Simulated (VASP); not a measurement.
# Mg3S2 (P-3m1) in VASP: relaxation of cell and atoms with PBE

Aim: the relaxation of cell and atoms of Mg3S2 with PBE.

Program: VASP 6.6.1. These are calculated values, not measurements. Logs are shortened: lines on timing, memory, paths and dates and some standing lists are left out, and cuts for length are marked.

### Step 1. The cell of the first run

It takes space group P-3m1 (No. 164, trigonal). The conventional cell has a = 4.577 Å, b = 4.577 Å, c = 5.620 Å, α = 90.00°, β = 90.00°, γ = 120.00°. Mg (site symmetry -3m) has 6 S at 2.79 Å and 6 Mg at 3.31 Å within 3.7 Å. Mg (site symmetry 3m) has 5 S at 2.74 to 2.88 Å and 6 Mg at 3.10 to 3.31 Å within 3.6 Å. S (site symmetry 3m) has 8 Mg at 2.74 to 2.88 Å and 3 S at 3.18 Å within 3.6 Å.

The cell was generated, and may not be a known phase.

### Step 2. Relaxation of cell and atoms, PBE

INCAR reads:

```
ALGO = Normal
EDIFF = 1E-7
EDIFFG = -0.08
ENCUT = 600
GGA = PE
GGA_COMPAT = F
IBRION = 2
ISIF = 3
ISMEAR = 0
LASPH = T
LCHARG = F
LREAL = F
LWAVE = F
NELM = 120
NELMIN = 4
NSW = 36
PREC = Accurate
SIGMA = 0.2
```

KPOINTS reads:

```
k-points
0
Gamma
  4 4 3
```

POSCAR reads:

```
Mg3S2
1.0
    4.5768852700      0.0000000000      0.0000000000
   -2.2884426300      3.9636989100      0.0000000000
    0.0000000000      0.0000000000      5.6202627900
Mg S
3 2
Direct
    0.0000000000      0.0000000000      0.0000000000
    0.3333333300      0.6666666700      0.6449289300
    0.6666666700      0.3333333300      0.3550710700
    0.3333333300      0.6666666700      0.1568725000
    0.6666666700      0.3333333300      0.8431275000
```

Potentials or basis: VASP PAW PBE potentials, release 64 (Mg, S).

Command:

```console
$ cat potpaw_PBE.64/Mg/POTCAR potpaw_PBE.64/S/POTCAR > POTCAR
$ mpirun -np 1 vasp_std > vasp.out
```

OUTCAR:

```text
EDIFF = 1E-7
   EDIFFG = -0.08
   ENCUT = 600
   GGA = PE
   IBRION = 2
   ISIF = 3
   ISMEAR = 0
   LASPH = T
   LREAL = F
   NELM = 120
   NELMIN = 4
   NSW = 36
   PREC = Accurate

 ion  position               nearest neighbor table
   1  0.000  0.000  0.000-   4 2.79   5 2.79   4 2.79   5 2.79   5 2.79   4 2.79   2 3.31   3 3.31
                             2 3.31   3 3.31   2 3.31   3 3.31
   2  0.333  0.667  0.645-   4 2.74   5 2.87   5 2.87   5 2.87   4 2.88   3 3.10   3 3.10   3 3.10
                             1 3.31   1 3.31   1 3.31
   3  0.667  0.333  0.355-   5 2.74   4 2.87   4 2.87   4 2.87   5 2.88   2 3.10   2 3.10   2 3.10
                             1 3.31   1 3.31   1 3.31
   4  0.333  0.667  0.157-   2 2.74   1 2.79   1 2.79   1 2.79   3 2.87   3 2.87   3 2.87   2 2.88

   5  0.667  0.333  0.843-   3 2.74   1 2.79   1 2.79   1 2.79   2 2.87   2 2.87   2 2.87   3 2.88

  LATTYP: Found a hexagonal cell.
 ALAT       =     4.5768852700
 C/A-ratio  =     1.2279667194

  Lattice vectors:

 A1 = (   4.5768852700,   0.0000000000,   0.0000000000)
 A2 = (  -2.2884426300,   3.9636989100,   0.0000000000)
 A3 = (   0.0000000000,   0.0000000000,   5.6202627900)

Analysis of symmetry for initial positions (statically):
=====================================================================
 Subroutine PRICEL returns:
 Original cell was already a primitive cell.

 Routine SETGRP: Setting up the symmetry group for a
 hexagonal supercell.

 Subroutine GETGRP returns: Found 12 space group operations
 (whereof 12 operations were pure point group operations)
 out of a pool of 24 trial point group operations.

The static configuration has the point symmetry D_3d.

Analysis of symmetry for dynamics (positions and initial velocities):
=====================================================================
 Subroutine PRICEL returns:
 Original cell was already a primitive cell.

 Routine SETGRP: Setting up the symmetry group for a
 hexagonal supercell.

 Subroutine GETGRP returns: Found 12 space group operations
 (whereof 12 operations were pure point group operations)
 out of a pool of 24 trial point group operations.

The dynamic configuration has the point symmetry D_3d.

 Subroutine INISYM returns: Found 12 space group operations
 (whereof 12 operations are pure point group operations),
 and found     1 'primitive' translations

----------------------------------------------------------------------------------------

                                     Primitive cell
[... 76 lines left out ...]
   LNONCOLLINEAR =      F non collinear calculations
   LSORBIT =      F    spin-orbit coupling
   LASPH  =      T    aspherical Exc in radial PAW
   ENCUT  =  600.0 eV  44.10 Ry    6.64 a.u.   9.14  9.14 11.23*2*pi/ulx,y,z
   NELM   =    120;   NELMIN=  4; NELMDL= -5     # of ELM steps
   EDIFF  = 0.1E-06   stopping-criterion for ELM
   LREAL  =      F    real-space projection
   EDIFFG = -.8E-01   stopping-criterion for IOM
   NSW    =     36    number of steps for IOM
   IBRION =      2    ionic relax: 0-MD 1-quasi-New 2-CG
   NFREE  =      1    steps in history (QN), initial steepest desc. (CG)
   ISIF   =      3    stress and relaxation
   ISYM   =      2    0-nonsym 1-usesym 2-fastsym
   POTIM  = 0.5000    time-step for ionic-motion
   TEBEG  =    0.0;   TEEND  =   0.0 temperature during run
   PSTRESS=    0.0 pullay stress
   NELECT =      18.0000    total number of electrons
   NUPDOWN=      -1.0000    fix difference up-down
   EMIN   =  10.00;   EMAX   =-10.00  energy-range for DOS
   EFERMI =   0.00;   METHOD = LEGACY
   ISMEAR =     0;   SIGMA  =   0.20  broadening in eV -4-tet -1-fermi 0-gaus
   EFERMI_NEDOS =   21; number of points for ismear=-14 and -15
   IALGO  =     38    algorithm
   IMIX   =      4    mixing-type and parameters
     AMIX     =   0.40;   BMIX     =  1.00
     AMIX_MAG =   1.60;   BMIX_MAG =  1.00
  volume/ion in A,a.u.               =      20.39       137.61
  Fermi-wavevector in a.u.,A,eV,Ry     =   0.918382  1.735490 11.475494  0.843425
  Thomas-Fermi vector in A             =   2.043457
   LORBIT       =      0    0 simple, 1 ext, 2 COOP (PROOUT), +10 PAW based schemes
   GGA     = PE    functional components
   LHFCALC =     F    Hartree Fock is set to
   AEXX    =    0.0000 exact exchange contribution
   IVDW    =     0    specifies the selected vdW correction
   LEPSILON=     F    determine dielectric tensor
   LRPA    =     F    only Hartree local field effects (RPA)
 conjugate gradient relaxation of ions
 non-spin polarized calculation
 Gauss-broadening in eV      SIGMA  =   0.20
  energy-cutoff  :      600.00
  volume of cell :      101.96
 maximum number of plane-waves:      3416
 NGX is ok and might be reduce to    40

--------------------------------------- Ionic step        1  -------------------------------------------

 number of electron      18.0000000 magnetization

 Free energy of the ion-electron system (eV)
  ---------------------------------------------------
  ext. energy  EPLUGINS =         0.00000000
  ---------------------------------------------------
  free energy    TOTEN  =       -14.83145879 eV

  energy without entropy =      -14.72404280  energy(sigma->0) =      -14.77775079

------------------------ aborting loop because EDIFF is reached ----------------------------------------

  FORCE on cell =-STRESS in cart. coord.  units (eV):
  Direction    XX          YY          ZZ          XY          YZ          ZX
  --------------------------------------------------------------------------------------
  -------------------------------------------------------------------------------------
  Total       -0.5662741     -0.5662741      0.7000238     -0.0000000      0.0000000      0.0000000
  in kB       -8.8983600     -8.8983600     11.0000867     -0.0000000      0.0000000      0.0000000
  external PRESSURE =      -2.2655445 kB  Pullay stress =       0.0000000 kB
[... 260 lines left out ...]
--------------------------------------- Ionic step        8  -------------------------------------------

 number of electron      18.0000000 magnetization

 Free energy of the ion-electron system (eV)
  ---------------------------------------------------
  ext. energy  EPLUGINS =         0.00000000
  ---------------------------------------------------
  free energy    TOTEN  =       -15.98187385 eV

  energy without entropy =      -15.92223058  energy(sigma->0) =      -15.95205222

 E-fermi :   4.9429     XC(G=0):  -8.9168

 val. band max:        4.8576780138   @ k =   0.2500   0.0000   0.0000
 cond. band min:       4.9792526340   @ k =   0.2500   0.2500   0.0000
 fundamental gap:      0.1215746202
 Fermi energy:         4.9428851229

 k-point     1 :       0.0000    0.0000    0.0000
  band No.  band energies     occupation
      1      -9.8688      2.00000
      2      -9.0696      2.00000
      3      -1.7172      2.00000
      4       0.2365      2.00000
      5       0.2365      2.00000
      6       0.8450      2.00000
      7       0.8450      2.00000
      8       1.5302      2.00000
      9       2.6057      2.00000
     10       3.9782      2.00000
     11       6.7647      0.00000
     12       6.7647      0.00000
     13       8.1496      0.00000
[... 158 lines left out ...]
  FREE ENERGIE OF THE ION-ELECTRON SYSTEM (eV)
  ---------------------------------------------------
  free  energy   TOTEN  =       -15.9818738524 eV

  energy  without entropy=      -15.9222305836  energy(sigma->0) =      -15.95205222

 reached required accuracy - stopping structural energy minimisation
```

CONTCAR:

```text
Mg3S2
   1.00000000000000
     4.4590876866513973   -0.0000000001759091    0.0000000000000000
    -2.2295438386067281    3.8616832107526702   -0.0000000000000000
    -0.0000000000000000   -0.0000000000000000    6.1318909841410978
  Mg              S
     3     2
Direct
     0.0000000000000000    1.0000000000000000    0.0000000000000000
     0.3333333300000021    0.6666666699999979    0.6710791623882533
     0.6666666699999979    0.3333333300000021    0.3289208376117467
     0.3333333300000021    0.6666666699999979    0.2472003614517254
     0.6666666699999979    0.3333333300000021    0.7527996385482747

  0.00000000E+00  0.00000000E+00  0.00000000E+00
  0.00000000E+00  0.00000000E+00  0.00000000E+00
  0.00000000E+00  0.00000000E+00  0.00000000E+00
  0.00000000E+00  0.00000000E+00  0.00000000E+00
  0.00000000E+00  0.00000000E+00  0.00000000E+00
```

Wall time 2.1 min (1 thread of Intel Xeon 8481C, shared host); peak memory 0.27 GiB.

What came out:

- Free energy: -15.9819 eV
- Relaxed volume: 21.12 Å³/atom
- Relaxed cell: a = 4.459 Å, b = 4.459 Å, c = 6.132 Å, α = 90.00°, β = 90.00°, γ = 120.00°
- Space group after relaxing (to 0.1 Å): P-3m1 (No. 164)
- Energy gained by relaxing: 230.1 meV/atom
- Ionic steps: 8
- Pressure after relaxing: 0.0 GPa
- Largest force after relaxing: 0.055 eV/Å
- Band gap on the k mesh: zero (bands 9 and 10 overlap by 1.16 eV)

Forces on the atoms (eV/Å):
```
Mg   0.000  0.000  0.000
Mg   0.000  0.000 -0.055
Mg   0.000  0.000  0.055
S    0.000  0.000  0.013
S    0.000  0.000 -0.013
```

Step by step:
```csv
step,energy change (eV),largest force (eV/Å),pressure (GPa),volume (Å³)
1,0.0000,0.9701,-0.23,101.96
2,-0.1276,1.3380,-0.19,101.53
3,-0.6310,1.6410,0.08,100.19
4,-1.0610,0.1085,3.66,97.28
5,-1.0750,0.1346,2.98,97.69
6,-1.1483,0.0854,0.20,104.82
7,-1.1490,0.0921,-0.07,105.69
8,-1.1504,0.0551,0.01,105.59
```

Final structure:
```
Mg S
1.0
     4.45909    0.00000    0.00000
    -2.22954    3.86168    0.00000
     0.00000    0.00000    6.13189
Mg S
3 2
Cartesian
  -2.2295 3.8617 0.0000
  0.0000 2.5745 4.1150
  2.2295 1.2872 2.0169
  0.0000 2.5745 1.5158
  2.2295 1.2872 4.6161
```

Caveat: the k points lie up to 0.41 Å⁻¹ apart in the final cell, too coarse for converged energies and pressures of a metal; the relaxation stopped at a loose force limit of 0.08 eV/Å, so its end isn't a converged minimum.

The gap in the log of VASP goes by the Fermi energy; the results here count the filled bands.